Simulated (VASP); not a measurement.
# SiNi (P2_1) in VASP: single point with PBEsol

Aim: the single point of SiNi with PBEsol.

Program: VASP 6.6.1. These are calculated values, not measurements. Logs are shortened: lines on timing, memory, paths and dates and some standing lists are left out, and cuts for length are marked.

## Step 1: The cell of the first run

The structure is monoclinic, space group P2_1 (No. 4). Conventional cell: a = 4.468 Å, b = 4.468 Å, c = 4.468 Å, α = 90.00°, β = 90.86°, γ = 90.00°. Within 3.1 Å of Si (site symmetry 1) lie 7 Ni at 2.35 to 2.42 Å and 6 Si at 2.74 to 2.78 Å. Within 3.1 Å of Si (site symmetry 1) lie 7 Ni at 2.33 to 2.43 Å and 6 Si at 2.74 to 2.78 Å. Within 3.1 Å of Ni (site symmetry 1) lie 7 Si at 2.35 to 2.43 Å and 6 Ni at 2.74 to 2.77 Å. Ni (site symmetry 1) has 7 Si at 2.33 to 2.42 Å and 6 Ni at 2.74 to 2.77 Å within 3.1 Å.

## Step 2: Single point, PBEsol (strain +0.0150 x Voigt [0, 0, 0, 0, 1, 0])

File INCAR:

```
SYSTEM = SiNi
  PREC = Accurate
  ENCUT = 520
  EDIFF = 1E-6
  ISMEAR = 0
  SIGMA = 0.15
  LREAL = .FALSE.
  LASPH = .TRUE.
  NELM = 80
  ALGO = Normal
  ISIF = 2
  LWAVE = .FALSE.
  LCHARG = .FALSE.
  GGA = PS
  NBANDS = 38
```

File KPOINTS:

```
regular mesh
0
G
  10 10 10
  0 0 0
```

File POSCAR:

```
SiNi
1.0
    4.4679769961      0.0000000000      0.0335098275
    0.0000000000      4.4679769961      0.0000000000
    0.0335098275      0.0000000000      4.4679769961
Si Ni
4 4
Direct
    0.8464645287      0.8464645287      0.8464645287
    0.6535354713      0.1535354713      0.3464645287
    0.3464645287      0.6535354713      0.1535354713
    0.1535354713      0.3464645287      0.6535354713
    0.1489904887      0.1489904887      0.1489904887
    0.3510095113      0.8510095113      0.6489904887
    0.6489904887      0.3510095113      0.8510095113
    0.8510095113      0.6489904887      0.3510095113
```

Potentials or basis: VASP PAW PBE potentials, release 64 (Si, Ni).

On the command line:

```
$ cat potpaw_PBE.64/Si/POTCAR potpaw_PBE.64/Ni/POTCAR > POTCAR
$ mpirun -np 1 vasp_std > vasp.out
```

OUTCAR:

```text
SYSTEM = SiNi
   PREC = Accurate
   ENCUT = 520
   EDIFF = 1E-6
   ISMEAR = 0
   LREAL = .FALSE.
   LASPH = .TRUE.
   NELM = 80
   ISIF = 2
   GGA = PS

 ion  position               nearest neighbor table
   1  0.846  0.846  0.846-   5 2.35   8 2.38   7 2.38   6 2.40   6 2.41   7 2.42   8 2.42   3 2.74
                             2 2.75   4 2.75   4 2.75   2 2.77   3 2.78
   2  0.654  0.154  0.346-   6 2.33   5 2.37   8 2.38   7 2.38   7 2.42   8 2.42   5 2.43   4 2.74
                             1 2.75   3 2.77   3 2.77   1 2.77   4 2.78
   3  0.346  0.654  0.154-   7 2.33   8 2.37   5 2.38   6 2.38   6 2.42   5 2.42   8 2.43   1 2.74
                             4 2.75   2 2.77   2 2.77   4 2.77   1 2.78
   4  0.154  0.346  0.654-   8 2.35   5 2.38   6 2.38   7 2.40   7 2.41   6 2.42   5 2.42   2 2.74
                             3 2.75   1 2.75   1 2.75   3 2.77   2 2.78
   5  0.149  0.149  0.149-   1 2.35   2 2.37   4 2.38   3 2.38   3 2.42   4 2.42   2 2.43   7 2.74
                             6 2.74   8 2.75   8 2.75   6 2.76   7 2.77
   6  0.351  0.851  0.649-   2 2.33   4 2.38   3 2.38   1 2.40   1 2.41   3 2.42   4 2.42   8 2.74
                             5 2.74   7 2.76   7 2.76   5 2.76   8 2.77
   7  0.649  0.351  0.851-   3 2.33   1 2.38   2 2.38   4 2.40   4 2.41   2 2.42   1 2.42   5 2.74
                             8 2.74   6 2.76   6 2.76   8 2.76   5 2.77
   8  0.851  0.649  0.351-   4 2.35   3 2.37   1 2.38   2 2.38   2 2.42   1 2.42   3 2.43   6 2.74
                             7 2.74   5 2.75   5 2.75   7 2.76   6 2.77

  LATTYP: Found a base centered orthorhombic cell.
 ALAT       =     6.2712836117
 B/A-ratio  =     1.0151133501
 C/A-ratio  =     0.7124501574

  Lattice vectors:

 A1 = (  -4.4679769961,   0.0000000000,  -0.0335098275)
 A2 = (   0.0335098275,   0.0000000000,   4.4679769961)
 A3 = (   0.0000000000,   4.4679769961,   0.0000000000)

Analysis of symmetry for initial positions (statically):
=====================================================================
 Subroutine PRICEL returns:
 Original cell was already a primitive cell.

 Routine SETGRP: Setting up the symmetry group for a
 base centered orthorhombic supercell.

 Subroutine GETGRP returns: Found  2 space group operations
 (whereof  1 operations were pure point group operations)
 out of a pool of  8 trial point group operations.

The static configuration has the point symmetry C_1 .
 The point group associated with its full space group is C_2 .

Analysis of symmetry for dynamics (positions and initial velocities):
=====================================================================
 Subroutine PRICEL returns:
 Original cell was already a primitive cell.

 Routine SETGRP: Setting up the symmetry group for a
 base centered orthorhombic supercell.

 Subroutine GETGRP returns: Found  2 space group operations
 (whereof  1 operations were pure point group operations)
 out of a pool of  8 trial point group operations.

The dynamic configuration has the point symmetry C_1 .
 The point group associated with its full space group is C_2 .

 Subroutine INISYM returns: Found  2 space group operations
 (whereof  1 operations are pure point group operations),
 and found     1 'primitive' translations

----------------------------------------------------------------------------------------

                                     Primitive cell

  volume of cell :      89.1884

  direct lattice vectors                    reciprocal lattice vectors
     4.467976996  0.000000000  0.033509827     0.223827530  0.000000000 -0.001678706
     0.000000000  4.467976996  0.000000000     0.000000000  0.223814939  0.000000000
     0.033509827  0.000000000  4.467976996    -0.001678706  0.000000000  0.223827530

  length of vectors
     4.468102656  4.467976996  4.468102656     0.223833825  0.223814939  0.223833825

  position of ions in fractional coordinates (direct lattice)
     0.846464529  0.846464529  0.846464529
     0.653535471  0.153535471  0.346464529
     0.346464529  0.653535471  0.153535471
     0.153535471  0.346464529  0.653535471
     0.148990489  0.148990489  0.148990489
     0.351009511  0.851009511  0.648990489
     0.648990489  0.351009511  0.851009511
     0.851009511  0.648990489  0.351009511

  ion indices of the primitive-cell ions
   primitive index   ion index
                 1           1
                 2           2
                 3           3
                 4           4
                 5           5
                 6           6
                 7           7
                 8           8

----------------------------------------------------------------------------------------

 KPOINTS: regular mesh

Automatic generation of k-mesh.
 Grid dimensions read from file:
 generate k-points for:   10   10   10

 Generating k-lattice:

  Cartesian coordinates                     Fractional coordinates (reciprocal lattice)
     0.022382753  0.000000000 -0.000167871     0.100000000  0.000000000  0.000000000
     0.000000000  0.022381494  0.000000000     0.000000000  0.100000000  0.000000000
    -0.000167871  0.000000000  0.022382753     0.000000000  0.000000000  0.100000000

  Length of vectors
     0.022383382  0.022381494  0.022383382

  Shift w.r.t. Gamma in fractional coordinates (k-lattice)
     0.000000000  0.000000000  0.000000000

 Subroutine IBZKPT returns following result:
 ===========================================

 Found    312 irreducible k-points:

 Following reciprocal coordinates:
            Coordinates               Weight
  0.000000  0.000000  0.000000      1.000000
  0.100000  0.000000  0.000000      2.000000
  0.000000  0.000000 -0.100000      2.000000
  0.200000  0.000000  0.000000      2.000000
  0.000000  0.000000 -0.200000      2.000000
  0.300000  0.000000  0.000000      2.000000
[... 16 lines left out ...]
  0.000000  0.200000  0.000000      2.000000
  0.100000  0.200000  0.000000      4.000000
 [... further k-points ...]
   k-points           NKPTS =    312   k-points in BZ     NKDIM =    312   number of bands    NBANDS=     38
   number of dos      NEDOS =    301   number of ions     NIONS =      8
   total plane-waves  NPLWV =  46656
   dimension x,y,z NGX =    36 NGY =   36 NGZ =   36
   dimension x,y,z NGXF=    72 NGYF=   72 NGZF=   72
   ions per type =               4   4
   NGX,Y,Z   is equivalent  to a cutoff of  13.39, 13.39, 13.39 a.u.
   NGXF,Y,Z  is equivalent  to a cutoff of  26.79, 26.79, 26.79 a.u.
 SYSTEM =  SiNi
   PREC   = accura    normal or accurate (medium, high low for compatibility)
   ISTART =      0    job   : 0-new  1-cont  2-samecut
   ICHARG =      2    charge: 1-file 2-atom 10-const
   ISPIN  =      1    spin polarized calculation?
   LNONCOLLINEAR =      F non collinear calculations
   LSORBIT =      F    spin-orbit coupling
   LASPH  =      T    aspherical Exc in radial PAW
   ENCUT  =  520.0 eV  38.22 Ry    6.18 a.u.   8.31  8.31  8.31*2*pi/ulx,y,z
   NELM   =     80;   NELMIN=  2; NELMDL= -5     # of ELM steps
   EDIFF  = 0.1E-05   stopping-criterion for ELM
   LREAL  =      F    real-space projection
   EDIFFG = 0.1E-04   stopping-criterion for IOM
   NSW    =      0    number of steps for IOM
   IBRION =     -1    ionic relax: 0-MD 1-quasi-New 2-CG
   NFREE  =      0    steps in history (QN), initial steepest desc. (CG)
   ISIF   =      2    stress and relaxation
   ISYM   =      2    0-nonsym 1-usesym 2-fastsym
   POTIM  = 0.5000    time-step for ionic-motion
   TEBEG  =    0.0;   TEEND  =   0.0 temperature during run
   PSTRESS=    0.0 pullay stress
   NELECT =      56.0000    total number of electrons
   NUPDOWN=      -1.0000    fix difference up-down
   EMIN   =  10.00;   EMAX   =-10.00  energy-range for DOS
   EFERMI =   0.00;   METHOD = LEGACY
   ISMEAR =     0;   SIGMA  =   0.15  broadening in eV -4-tet -1-fermi 0-gaus
   EFERMI_NEDOS =   21; number of points for ismear=-14 and -15
   IALGO  =     38    algorithm
   IMIX   =      4    mixing-type and parameters
     AMIX     =   0.40;   BMIX     =  1.00
     AMIX_MAG =   1.60;   BMIX_MAG =  1.00
  volume/ion in A,a.u.               =      11.15        75.23
  Fermi-wavevector in a.u.,A,eV,Ry     =   1.401849  2.649111 26.737924  1.965182
  Thomas-Fermi vector in A             =   2.524670
   LORBIT       =      0    0 simple, 1 ext, 2 COOP (PROOUT), +10 PAW based schemes
   GGA     = PS    functional components
   LHFCALC =     F    Hartree Fock is set to
   AEXX    =    0.0000 exact exchange contribution
   IVDW    =     0    specifies the selected vdW correction
   LEPSILON=     F    determine dielectric tensor
   LRPA    =     F    only Hartree local field effects (RPA)
 non-spin polarized calculation
 Gauss-broadening in eV      SIGMA  =   0.15
  energy-cutoff  :      520.00
  volume of cell :       89.19
 maximum number of plane-waves:      2425
 NGX is ok and might be reduce to    36

 number of electron      56.0000012 magnetization

 Free energy of the ion-electron system (eV)
  ---------------------------------------------------
  ext. energy  EPLUGINS =         0.00000000
  ---------------------------------------------------
  free energy    TOTEN  =       -51.58917285 eV

  energy without entropy =      -51.55958075  energy(sigma->0) =      -51.57437680

 E-fermi :  12.1993     XC(G=0): -12.7931

 val. band max:       12.1947597639   @ k =   0.4000   0.1000   0.1000
 cond. band min:      12.1996784403   @ k =   0.4000   0.1000   0.0000
 fundamental gap:      0.0049186765
 Fermi energy:        12.1992877662

 k-point     1 :       0.0000    0.0000    0.0000
  band No.  band energies     occupation
      1      -2.2242      2.00000
      2       3.2662      2.00000
      3       3.2764      2.00000
      4       3.2849      2.00000
      5       5.7607      2.00000
      6       5.7682      2.00000
[... 30 lines left out ...]
     37      16.7361      0.00000
     38      16.7938      0.00000
[... 941 lines left out ...]
     37      16.3478      0.00000
     38      17.0001      0.00000

 [... further k-points ...]

------------------------ aborting loop because EDIFF is reached ----------------------------------------

  FORCE on cell =-STRESS in cart. coord.  units (eV):
  Direction    XX          YY          ZZ          XY          YZ          ZX
  --------------------------------------------------------------------------------------
  -------------------------------------------------------------------------------------
  Total        0.1626232      0.1297468      0.1524558      0.0000000      0.0000000     -0.6849827
  in kB        2.9213579      2.3307665      2.7387108      0.0000000      0.0000000    -12.3050057
  external PRESSURE =       2.6636117 kB  Pullay stress =       0.0000000 kB

 VOLUME and BASIS-vectors are now :
 -----------------------------------------------------------------------------
  energy-cutoff  :      520.00
  volume of cell :       89.19
      direct lattice vectors                 reciprocal lattice vectors
     4.467976996  0.000000000  0.033509827     0.223827530  0.000000000 -0.001678706
     0.000000000  4.467976996  0.000000000     0.000000000  0.223814939  0.000000000
     0.033509827  0.000000000  4.467976996    -0.001678706  0.000000000  0.223827530

 POSITION                                       TOTAL-FORCE (eV/Angst)
 -----------------------------------------------------------------------------------
      3.81035      3.78198      3.81035        -0.007670      0.022344      0.024010
      2.93159      0.68599      1.56990        -0.008299      0.021667     -0.023529
      1.55314      2.91998      0.69760         0.008299      0.021667      0.023529
      0.70789      1.54800      2.92513         0.007670      0.022344     -0.024010
      0.67068      0.66569      0.67068         0.031889     -0.021294     -0.011284
      1.59005      3.80229      2.91144         0.027226     -0.022717      0.013044
      2.92819      1.56830      3.82404        -0.027226     -0.022717     -0.013044
      3.81405      2.89967      1.59682        -0.031889     -0.021294      0.011284
 -----------------------------------------------------------------------------------
    total drift:                                0.000000      0.000518      0.000000

  FREE ENERGIE OF THE ION-ELECTRON SYSTEM (eV)
  ---------------------------------------------------
  free  energy   TOTEN  =       -51.5891728465 eV

  energy  without entropy=      -51.5595807528  energy(sigma->0) =      -51.57437680
```

Run time: 16 min. Hardware: 1 thread of Intel Xeon Platinum 8175M at 2.50GHz (Skylake/Cascade Lake), shared host; peak memory 0.8 GiB.

What came out:

- Free energy: -51.5892 eV
- Pressure: 0.3 GPa
- Largest force: 0.040 eV/Å
- Band gap on the k mesh: zero (bands 28 and 29 overlap by 1.27 eV)

Forces on the atoms (eV/Å):
```
Si  -0.008  0.022  0.024
Si  -0.008  0.022 -0.024
Si   0.008  0.022  0.024
Si   0.008  0.022 -0.024
Ni   0.032 -0.021 -0.011
Ni   0.027 -0.023  0.013
Ni  -0.027 -0.023 -0.013
Ni  -0.032 -0.021  0.011
```

Caveat: the cell differs from its parent crystal (strain +0.0150 x Voigt [0, 0, 0, 0, 1, 0]); the PAW data sets were made with another functional, which shifts forces and pressure a little.
